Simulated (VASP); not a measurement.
Runs of VASP 6.6.1 on BaOs. The structure is that of space group Pm-3m (No. 221), or close to it. The cells are those of the table. 

```csv
cell,gap on the mesh (eV),pressure (GPa)
"a = 3.667, b = 3.631, c = 3.631 Å, 2 atoms",none,2.0
"a = 3.678 Å, 2 atoms",none,(b)
"a = 3.606 Å, 2 atoms",none,4.3
"a = 3.581 Å, 2 atoms",none,6.1
"a = 3.655 Å, 2 atoms",none,(a)
```

Alike in all rows: task single point; level PBEsol; potentials or basis VASP PAW PBE potentials, release 64 (Ba_sv, Os); no spin polarisation; k mesh 8 × 8 × 8; cutoff (eV) 600; smearing gaussian 0.05 eV.

**Question.** Fill in the values left out.

**Answer.** (a) 1.3; (b) 0.0.

Caveats: the PAW data sets were made with another functional, which shifts forces and pressure a little; spin-orbit coupling is left out, which moves the levels of the heavy elements; the cell stands under pressure (at least some runs).

A k mesh can miss the band edges, and the runs leave out spin-orbit coupling on Ba, Os.

A gap of «none» marks levels without a gap at the run's occupations.

Cost: 5 timed runs behind this (PBEsol single point; inputs of 2 atoms) took 26 to 53 s of wall time each (median 34 s), on one MPI rank of Intel Xeon (Emerald Rapids) or Intel Xeon 8481C. Launch command: `mpirun -np 1 vasp_std > vasp.out`. The hosts were shared with other jobs, which can slow a run.
